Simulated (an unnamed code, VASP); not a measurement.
**Two plane-wave programs on C**

```
C
1.0
     0.00000    1.76580    1.76580
     1.76580    0.00000    1.76580
     1.76580    1.76580    0.00000
C
2
Cartesian
  0.0000 0.0000 0.0000
  0.8829 0.8829 0.8829
```

Alike in both runs: functional LDA; k mesh 10 × 10 × 10; occupations gaussian, width 0.1 eV; no spin polarisation.

The unnamed code relaxed the structure, and its values are those at the end. VASP's run is a single point on that final structure, the one shown.

|  | VASP | unnamed code |
| --- | --- | --- |
| version | VASP 6.6.1 | unnamed code |
| potentials or method | VASP PAW LDA potentials, release 64 (C), cutoff 600 eV | scalar-relativistic, plane waves, PAW |
| valence electrons in the cell | 8 | 8 |

|  | VASP | unnamed code | unnamed code less VASP |
| --- | --- | --- | --- |
| gap on the k mesh at the Fermi level (eV) | 4.20 | 4.21 | +0.007 |
| least direct gap on the mesh (eV) | 5.63 | 5.62 | -0.004 |
| pressure (GPa) | 0.9 | -0.1 | -0.95 |

LDA's correlation is that of Perdew and Zunger in VASP and of Perdew and Wang (1992) in the unnamed code.

How long it took:

|  | unnamed code | VASP |
| --- | --- | --- |
| wall time | 0.95 s | not given |
| run on | 2 threads | 1 core |
| processor | AMD EPYC 7R13 (Zen 3) | Intel Xeon Platinum 8375C (Ice Lake) |
| launch command | `dft run input.yaml --threads 2 --pin off --max-ram 32768MiB --backend cpu --events-out ev --progress --plain --runs-dir out` | `mpirun -np 1 vasp_std > vasp.out` |

Each time is that of a single run on a host shared with other jobs, which can slow it. The unnamed code's time covers its whole relaxation, of 4 steps. The unnamed code was a development build. These times show the scale of the cost.
